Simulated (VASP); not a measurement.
# Mn (Pm-3m) in VASP: a series of runs

The runs below take Mn through single point, with BLYP.

Program: VASP 6.6.1. These are calculated values, not measurements. Logs are shortened: lines on timing, memory, paths and dates and some standing lists are left out, and cuts for length are marked.

**1. The cell of the first run**

Symmetry: Pm-3m, No. 221, cubic system. The conventional cell has a = 2.218 Å, b = 2.218 Å, c = 2.218 Å, α = 90.00°, β = 90.00°, γ = 90.00°. Within 2.9 Å of Mn (site symmetry m-3m) lie 6 Mn at 2.22 Å.

**2. Single point, BLYP (volume scaled by 0.88)**

INCAR

```
SYSTEM = Mn
  PREC = Accurate
  ENCUT = 520
  EDIFF = 1E-6
  ISMEAR = -1
  SIGMA = 0.1
  LREAL = .FALSE.
  LASPH = .TRUE.
  NELM = 60
  ALGO = Normal
  ISIF = 2
  LWAVE = .FALSE.
  LCHARG = .FALSE.
  GGA = B5
  ALDAX = 1.0
  AGGAX = 1.0
  AGGAC = 1.0
  ALDAC = 0.0
  NBANDS = 12
```

KPOINTS

```
Automatic mesh
0
G
  15 15 15
  0 0 0
```

POSCAR

```
Mn
1.0
    2.2182740763      0.0000000000      0.0000000000
    0.0000000000      2.2182740763      0.0000000000
    0.0000000000      0.0000000000      2.2182740763
Mn
1
Direct
    0.0000000000      0.0000000000      0.0000000000
```

Potentials or basis: VASP PAW PBE potentials, release 64 (Mn_pv).

Command:

```sh
cat potpaw_PBE.64/Mn_pv/POTCAR > POTCAR
mpirun -np 1 vasp_std > vasp.out
```

OUTCAR:

```text
SYSTEM = Mn
   PREC = Accurate
   ENCUT = 520
   EDIFF = 1E-6
   ISMEAR = -1
   LREAL = .FALSE.
   LASPH = .TRUE.
   NELM = 60
   ISIF = 2
   GGA = B5

 ion  position               nearest neighbor table
   1  0.000  0.000  0.000-

  LATTYP: Found a simple cubic cell.
 ALAT       =     2.2182740763

  Lattice vectors:

 A1 = (   2.2182740763,   0.0000000000,   0.0000000000)
 A2 = (   0.0000000000,   2.2182740763,   0.0000000000)
 A3 = (   0.0000000000,   0.0000000000,   2.2182740763)

Analysis of symmetry for initial positions (statically):
=====================================================================
 Subroutine PRICEL returns:
 Original cell was already a primitive cell.

 Routine SETGRP: Setting up the symmetry group for a
 simple cubic supercell.

 Subroutine GETGRP returns: Found 48 space group operations
 (whereof 48 operations were pure point group operations)
 out of a pool of 48 trial point group operations.

The static configuration has the point symmetry O_h .

Analysis of symmetry for dynamics (positions and initial velocities):
=====================================================================
 Subroutine PRICEL returns:
 Original cell was already a primitive cell.

 Routine SETGRP: Setting up the symmetry group for a
 simple cubic supercell.

 Subroutine GETGRP returns: Found 48 space group operations
 (whereof 48 operations were pure point group operations)
 out of a pool of 48 trial point group operations.

The dynamic configuration has the point symmetry O_h .

 Subroutine INISYM returns: Found 48 space group operations
 (whereof 48 operations are pure point group operations),
 and found     1 'primitive' translations

----------------------------------------------------------------------------------------

                                     Primitive cell

  volume of cell :      10.9155

  direct lattice vectors                    reciprocal lattice vectors
     2.218274076  0.000000000  0.000000000     0.450800923  0.000000000  0.000000000
     0.000000000  2.218274076  0.000000000     0.000000000  0.450800923  0.000000000
     0.000000000  0.000000000  2.218274076     0.000000000  0.000000000  0.450800923

  length of vectors
     2.218274076  2.218274076  2.218274076     0.450800923  0.450800923  0.450800923

  position of ions in fractional coordinates (direct lattice)
     0.000000000  0.000000000  0.000000000

  ion indices of the primitive-cell ions
   primitive index   ion index
                 1           1

----------------------------------------------------------------------------------------

 KPOINTS: Automatic mesh

Automatic generation of k-mesh.
 Grid dimensions read from file:
 generate k-points for:   15   15   15

 Generating k-lattice:

  Cartesian coordinates                     Fractional coordinates (reciprocal lattice)
     0.030053395  0.000000000  0.000000000     0.066666667  0.000000000  0.000000000
     0.000000000  0.030053395  0.000000000     0.000000000  0.066666667  0.000000000
     0.000000000  0.000000000  0.030053395     0.000000000  0.000000000  0.066666667

  Length of vectors
     0.030053395  0.030053395  0.030053395

  Shift w.r.t. Gamma in fractional coordinates (k-lattice)
     0.000000000  0.000000000  0.000000000

 Subroutine IBZKPT returns following result:
 ===========================================

 Found    120 irreducible k-points:

 Following reciprocal coordinates:
            Coordinates               Weight
  0.000000  0.000000  0.000000      1.000000
  0.066667  0.000000  0.000000      6.000000
  0.133333  0.000000  0.000000      6.000000
  0.200000  0.000000  0.000000      6.000000
  0.266667  0.000000  0.000000      6.000000
  0.333333  0.000000  0.000000      6.000000
[... 16 lines left out ...]
  0.266667  0.200000  0.000000     24.000000
  0.333333  0.200000  0.000000     24.000000
 [... further k-points ...]
   k-points           NKPTS =    120   k-points in BZ     NKDIM =    120   number of bands    NBANDS=     12
   number of dos      NEDOS =    301   number of ions     NIONS =      1
   total plane-waves  NPLWV =   4096
   dimension x,y,z NGX =    16 NGY =   16 NGZ =   16
   dimension x,y,z NGXF=    32 NGYF=   32 NGZF=   32
   ions per type =               1
   NGX,Y,Z   is equivalent  to a cutoff of  11.99, 11.99, 11.99 a.u.
   NGXF,Y,Z  is equivalent  to a cutoff of  23.98, 23.98, 23.98 a.u.
 SYSTEM =  Mn
   PREC   = accura    normal or accurate (medium, high low for compatibility)
   ISTART =      0    job   : 0-new  1-cont  2-samecut
   ICHARG =      2    charge: 1-file 2-atom 10-const
   ISPIN  =      1    spin polarized calculation?
   LNONCOLLINEAR =      F non collinear calculations
   LSORBIT =      F    spin-orbit coupling
   LASPH  =      T    aspherical Exc in radial PAW
   ENCUT  =  520.0 eV  38.22 Ry    6.18 a.u.   4.12  4.12  4.12*2*pi/ulx,y,z
   NELM   =     60;   NELMIN=  2; NELMDL= -5     # of ELM steps
   EDIFF  = 0.1E-05   stopping-criterion for ELM
   LREAL  =      F    real-space projection
   EDIFFG = 0.1E-04   stopping-criterion for IOM
   NSW    =      0    number of steps for IOM
   IBRION =     -1    ionic relax: 0-MD 1-quasi-New 2-CG
   NFREE  =      0    steps in history (QN), initial steepest desc. (CG)
   ISIF   =      2    stress and relaxation
   ISYM   =      2    0-nonsym 1-usesym 2-fastsym
   POTIM  = 0.5000    time-step for ionic-motion
   TEBEG  =    0.0;   TEEND  =   0.0 temperature during run
   PSTRESS=    0.0 pullay stress
   NELECT =      13.0000    total number of electrons
   NUPDOWN=      -1.0000    fix difference up-down
   EMIN   =  10.00;   EMAX   =-10.00  energy-range for DOS
   EFERMI =   0.00;   METHOD = LEGACY
   ISMEAR =    -1;   SIGMA  =   0.10  broadening in eV -4-tet -1-fermi 0-gaus
   EFERMI_NEDOS =   21; number of points for ismear=-14 and -15
   IALGO  =     38    algorithm
   IMIX   =      4    mixing-type and parameters
     AMIX     =   0.40;   BMIX     =  1.00
     AMIX_MAG =   1.60;   BMIX_MAG =  1.00
  volume/ion in A,a.u.               =      10.92        73.66
  Fermi-wavevector in a.u.,A,eV,Ry     =   1.735298  3.279238 40.970670  3.011259
  Thomas-Fermi vector in A             =   2.808930
   LORBIT       =      0    0 simple, 1 ext, 2 COOP (PROOUT), +10 PAW based schemes
   GGA     = B5    functional components
[... 42 lines left out ...]

 k-point     2 :       0.0667    0.0000    0.0000
  band No.  band energies     occupation
      1     -36.4124      2.00000
      2     -36.3565      2.00000
      3     -36.3565      2.00000
      4       3.1372      2.00000
      5       7.0393      2.00000
      6       7.1208      2.00000
      7      12.9202      0.00000
      8      12.9202      0.00000
      9      13.0311      0.00000
     10      31.3168      0.00000
     11      33.0216      0.00000
     12      33.0216      0.00000

 k-point     3 :       0.1333    0.0000    0.0000
  band No.  band energies     occupation
      1     -36.5568      2.00000
      2     -36.3440      2.00000
      3     -36.3440      2.00000
      4       3.5883      2.00000
      5       7.1316      2.00000
      6       7.4537      2.00000
      7      12.6376      0.00000
      8      12.6376      0.00000
      9      13.0537      0.00000
     10      28.6648      0.00000
     11      33.7047      0.00000
     12      33.7047      0.00000

 k-point     4 :       0.2000    0.0000    0.0000
  band No.  band energies     occupation
      1     -36.7668      2.00000
      2     -36.3257      2.00000
      3     -36.3257      2.00000
      4       4.2798      2.00000
      5       7.2704      2.00000
      6       7.9767      2.00000
      7      12.2409      0.00004
      8      12.2409      0.00004
      9      13.0871      0.00000
     10      25.9552      0.00000
     11      34.7722      0.00000
     12      34.7722      0.00000

 k-point     5 :       0.2667    0.0000    0.0000
  band No.  band energies     occupation
      1     -37.0039      2.00000
      2     -36.3045      2.00000
      3     -36.3045      2.00000
      4       5.1284      2.00000
      5       7.4339      2.00000
      6       8.6327      2.00000
      7      11.8105      0.00302
      8      11.8105      0.00302
      9      13.1258      0.00000
     10      23.4571      0.00000
     11      36.1143      0.00000
     12      36.1482      0.00000

 k-point     6 :       0.3333    0.0000    0.0000
  band No.  band energies     occupation
      1     -37.2270      2.00000
      2     -36.2843      2.00000
      3     -36.2843      2.00000
      4       6.0217      2.00000
      5       7.5948      2.00000
      6       9.3289      2.00000
      7      11.4205      0.13883
      8      11.4205      0.13882
      9      13.1629      0.00000
     10      21.3066      0.00000
     11      35.3910      0.00000
     12      37.7599      0.00000

 k-point     7 :       0.4000    0.0000    0.0000
  band No.  band energies     occupation
      1     -37.3988      2.00000
      2     -36.2684      2.00000
      3     -36.2684      2.00000
      4       6.8064      2.00000
      5       7.7238      2.00000
      6       9.9370      1.99999
      7      11.1287      1.15980
      8      11.1287      1.15975
      9      13.1920      0.00000
     10      19.6562      0.00000
     11      34.8340      0.00000
     12      39.5343      0.00000

 k-point     8 :       0.4667    0.0000    0.0000
  band No.  band energies     occupation
      1     -37.4920      2.00000
      2     -36.2597      2.00000
      3     -36.2597      2.00000
      4       7.2838      2.00000
      5       7.7957      2.00000
      6      10.3053      1.99962
      7      10.9733      1.73426
      8      10.9733      1.73424
      9      13.2080      0.00000
     10      18.7243      0.00000
     11      34.5312      0.00000
     12      39.5423      0.00000
[... 166 lines left out ...]
 k-point    20 :       0.4000    0.1333    0.0000
  band No.  band energies     occupation
      1     -37.3722      2.00000
      2     -36.4534      2.00000
      3     -36.2524      2.00000
      4       7.1695      2.00000
      5       8.1061      2.00000
      6       9.0852      2.00000
      7      11.1960      0.82654
      8      12.1684      0.00008
      9      12.8591      0.00000
     10      19.8865      0.00000
     11      32.6744      0.00000
     12      37.1404      0.00000

 k-point    21 :       0.4667    0.1333    0.0000
  band No.  band energies     occupation
      1     -37.4645      2.00000
      2     -36.4438      2.00000
      3     -36.2438      2.00000
      4       7.6629      2.00000
      5       8.3191      2.00000
      6       8.7545      2.00000
      7      11.0438      1.52670
      8      12.7320      0.00000
      9      12.8788      0.00000
     10      18.7569      0.00000
     11      33.1129      0.00000
     12      37.5980      0.00000

 k-point    22 :       0.2000    0.2000    0.0000
  band No.  band energies     occupation
      1     -36.7405      2.00000
      2     -36.7058      2.00000
      3     -36.2912      2.00000
      4       5.4053      2.00000
      5       7.8280      2.00000
      6       8.6366      2.00000
      7      11.5543      0.03838
      8      12.2491      0.00004
      9      12.4374      0.00001
     10      26.4206      0.00000
     11      28.1686      0.00000
     12      36.6503      0.00000

 k-point    23 :       0.2667    0.2000    0.0000
  band No.  band energies     occupation
      1     -36.9569      2.00000
      2     -36.6957      2.00000
      3     -36.2705      2.00000
      4       6.0664      2.00000
      5       7.9953      2.00000
      6       9.1726      2.00000
      7      11.4373      0.11858
      8      11.9119      0.00109
      9      12.4229      0.00001
     10      24.3631      0.00000
     11      28.5420      0.00000
     12      37.6175      0.00000

 k-point    24 :       0.3333    0.2000    0.0000
  band No.  band energies     occupation
      1     -37.1749      2.00000
      2     -36.6714      2.00000
      3     -36.2506      2.00000
      4       6.7093      2.00000
      5       8.0924      2.00000
      6       9.4532      2.00000
      7      11.5474      0.04108
      8      11.8904      0.00136
      9      12.4704      0.00000
     10      22.0995      0.00000
     11      29.4826      0.00000
     12      37.0848      0.00000

 [... further k-points ...]
[... 5 lines left out ...]
  --------------------------------------------------------------------------------------
  -------------------------------------------------------------------------------------
  Total        2.2129376      2.2129376      2.2129376      0.0000000      0.0000000      0.0000000
  in kB      324.8135565    324.8135565    324.8135565      0.0000000      0.0000000      0.0000000
  external PRESSURE =     324.8135565 kB  Pullay stress =       0.0000000 kB

 VOLUME and BASIS-vectors are now :
 -----------------------------------------------------------------------------
  energy-cutoff  :      520.00
  volume of cell :       10.92
      direct lattice vectors                 reciprocal lattice vectors
     2.218274076  0.000000000  0.000000000     0.450800923  0.000000000  0.000000000
     0.000000000  2.218274076  0.000000000     0.000000000  0.450800923  0.000000000
     0.000000000  0.000000000  2.218274076     0.000000000  0.000000000  0.450800923

 POSITION                                       TOTAL-FORCE (eV/Angst)
 -----------------------------------------------------------------------------------
      0.00000      0.00000      0.00000         0.000000      0.000000      0.000000
 -----------------------------------------------------------------------------------
    total drift:                                0.000000      0.000000      0.000000

  FREE ENERGIE OF THE ION-ELECTRON SYSTEM (eV)
  ---------------------------------------------------
  free  energy   TOTEN  =        -6.9666100941 eV

  energy  without entropy=       -6.9116640964  energy(sigma->0) =       -6.93913710
```

Run time: 26 s. Hardware: 1 thread of AMD EPYC 7R13, shared host; peak memory 0.09 GiB.

What came out:

```
Free energy : -6.9666 eV
Pressure    : 32.5 GPa
```

Caveat: the cell differs from its parent crystal (volume scaled by 0.88); the PAW data sets were made with another functional, which shifts forces and pressure a little; the run has no spin polarisation. Spin polarisation is off, so any magnetic state and its effect on volume and gap are missing.

**3. Single point, BLYP (volume scaled by 0.96)**

INCAR

```
PREC = Accurate ; ENCUT = 520
EDIFF = 1E-6 ; ISMEAR = -1
SIGMA = 0.1 ; LREAL = F
LASPH = T ; NELM = 100
ALGO = Normal ; ISIF = 2
LWAVE = F ; LCHARG = F
GGA = B5 ; ALDAX = 1.0
AGGAX = 1.0 ; AGGAC = 1.0
ALDAC = 0.0 ; NBANDS = 12
```

KPOINTS

```
Automatic mesh
0
Gamma
  15 15 15
```

POSCAR

```
Mn
1.0
    2.2835545514      0.0000000000      0.0000000000
    0.0000000000      2.2835545514      0.0000000000
    0.0000000000      0.0000000000      2.2835545514
Mn
1
Direct
    0.0000000000      0.0000000000      0.0000000000
```

Potentials or basis: VASP PAW PBE potentials, release 64 (Mn_pv).

Command:

```sh
cat potpaw_PBE.64/Mn_pv/POTCAR > POTCAR
mpirun -np 1 vasp_std > vasp.out
```

Wall time 33 s (1 thread of AMD EPYC 7R13, shared host); peak memory 0.1 GiB.

Results (log left out):

| Item | Value |
| --- | --- |
| Free energy | -7.0890 eV |
| Pressure | 8.7 GPa |

Levels at points of the mesh, in eV from the Fermi level:
```csv
k point,band 2,band 3,band 4,band 5,band 6,band 7,band 8,band 9,band 10,band 11
"(0.00, 0.00, 0.00)",-47.55,-47.55,-7.78,-3.71,-3.71,1.65,1.65,1.65,20.48,20.48
```

Caveat: the cell differs from its parent crystal (volume scaled by 0.96); the PAW data sets were made with another functional, which shifts forces and pressure a little; the run has no spin polarisation. Spin polarisation is off, so any magnetic state and its effect on volume and gap are missing.

**4. Single point, BLYP**

This run uses another cell than the first one, of 12.40 Å³/atom, 1.136 times its volume.

INCAR

```
PREC = Accurate
ENCUT = 520
EDIFF = 1E-6
ISMEAR = -1
SIGMA = 0.1
LREAL = False
LASPH = True
NELM = 60
ALGO = Normal
ISIF = 2
LWAVE = False
LCHARG = True
GGA = B5
ALDAX = 1.0
AGGAX = 1.0
AGGAC = 1.0
ALDAC = 0.0
LELF = True
LVHAR = True
NBANDS = 12
```

KPOINTS is that of step 3.

POSCAR

```
Mn
1.0
    2.3148400082      0.0000000000      0.0000000000
    0.0000000000      2.3148400082      0.0000000000
    0.0000000000      0.0000000000      2.3148400082
Mn
1
Direct
    0.0000000000      0.0000000000      0.0000000000
```

Command:

```sh
cat potpaw_PBE.64/Mn_pv/POTCAR > POTCAR
mpirun -np 1 vasp_std > vasp.out
```

It took 36 s on 1 thread of AMD EPYC 7R13, shared host; peak memory 0.1 GiB.

Results (log left out):

```
Free energy : -7.1023 eV
Pressure    : 0.3 GPa
```

Levels at points of the mesh, in eV from the Fermi level:
```tsv
k point	band 3	band 4	band 5	band 6	band 7	band 8	band 9	band 10
(0.00, 0.00, 0.00)	-47.56	-7.59	-3.52	-3.52	1.55	1.55	1.55	19.96
```

Caveat: the PAW data sets were made with another functional, which shifts forces and pressure a little; the run has no spin polarisation.

**5. Single point, BLYP (volume scaled by 1.04)**

INCAR

```
PREC = Accurate ; ENCUT = 520
EDIFF = 1E-6 ; ISMEAR = -1
SIGMA = 0.1 ; LREAL = False
LASPH = True ; NELM = 60
ALGO = Normal ; ISIF = 2
LWAVE = False ; LCHARG = False
GGA = B5 ; ALDAX = 1.0
AGGAX = 1.0 ; AGGAC = 1.0
ALDAC = 0.0 ; NBANDS = 12
```

KPOINTS is that of step 4.

POSCAR

```
Mn
1.0
    2.3453019227      0.0000000000      0.0000000000
    0.0000000000      2.3453019227      0.0000000000
    0.0000000000      0.0000000000      2.3453019227
Mn
1
Direct
    0.0000000000      0.0000000000      0.0000000000
```

Command:

```sh
cat potpaw_PBE.64/Mn_pv/POTCAR > POTCAR
mpirun -np 1 vasp_std > vasp.out
```

It took 28 s on 1 thread of AMD EPYC 7R13, shared host; peak memory 0.1 GiB.

It converged, with:

| Property | Result |
| --- | --- |
| Free energy | -7.0921 eV |
| Pressure | -6.5 GPa |

Levels at points of the mesh, in eV from the Fermi level:
```
           k point  band 3  band 4  band 5  band 6  band 7  band 8  band 9  band 10
(0.00, 0.00, 0.00)  -47.57   -7.41   -3.34   -3.34    1.47    1.47    1.47    19.47
```

Caveat: the cell differs from its parent crystal (volume scaled by 1.04); the PAW data sets were made with another functional, which shifts forces and pressure a little; the run has no spin polarisation. Spin polarisation is off, so any magnetic state and its effect on volume and gap are missing.

**6. Single point, BLYP (volume scaled by 1.12)**

INCAR

```
SYSTEM = Mn
AGGAC = 1.0
AGGAX = 1.0
ALDAC = 0.0
ALDAX = 1.0
ALGO = Normal
EDIFF = 1E-6
ENCUT = 520
GGA = B5
ISIF = 2
ISMEAR = -1
LASPH = .TRUE.
LCHARG = .FALSE.
LREAL = .FALSE.
LWAVE = .FALSE.
NBANDS = 12
NELM = 60
PREC = Accurate
SIGMA = 0.1
```

KPOINTS

```
k-points
0
G
  15 15 15
  0 0 0
```

POSCAR

```
Mn
1.0
    2.4039586179      0.0000000000      0.0000000000
    0.0000000000      2.4039586179      0.0000000000
    0.0000000000      0.0000000000      2.4039586179
Mn
1
Direct
    0.0000000000      0.0000000000      0.0000000000
```

Potentials or basis: VASP PAW PBE potentials, release 64 (Mn_pv).

Command:

```sh
cat potpaw_PBE.64/Mn_pv/POTCAR > POTCAR
mpirun -np 1 vasp_std > vasp.out
```

Wall time 34 s (1 thread of AMD EPYC 7R13, shared host); peak memory 0.1 GiB.

Results (log left out):

```yaml
Free_energy: -7.0186 eV
Pressure: -16.4 GPa
```

Levels at points of the mesh, in eV from the Fermi level:
```csv
k point,band 3,band 4,band 5,band 6,band 7,band 8,band 9,band 10
"(0.00, 0.00, 0.00)",-47.58,-7.06,-3.03,-3.03,1.32,1.32,1.32,18.58
```

Caveat: the cell differs from its parent crystal (volume scaled by 1.12); the PAW data sets were made with another functional, which shifts forces and pressure a little; the run has no spin polarisation. Spin polarisation is off, so any magnetic state and its effect on volume and gap are missing.

**7. Overview**

| cell | gap on the mesh (eV) | pressure (GPa) |
| --- | --- | --- |
| a = 2.218 Å, 1 atom | none | 32.5 |
| a = 2.284 Å, 1 atom | none | 8.7 |
| a = 2.315 Å, 1 atom | none | 0.3 |
| a = 2.345 Å, 1 atom | none | -6.5 |
| a = 2.404 Å, 1 atom | none | -16.4 |

Alike in all rows: task single point; level BLYP; potentials or basis VASP PAW PBE potentials, release 64 (Mn_pv); no spin polarisation; k mesh 15 × 15 × 15; cutoff (eV) 520; smearing fermi-dirac 0.1 eV.

Caveats: the PAW data sets were made with another functional, which shifts forces and pressure a little; the run has no spin polarisation.

Total energies depend on the potentials used, so only differences within one code and one set of settings carry meaning.
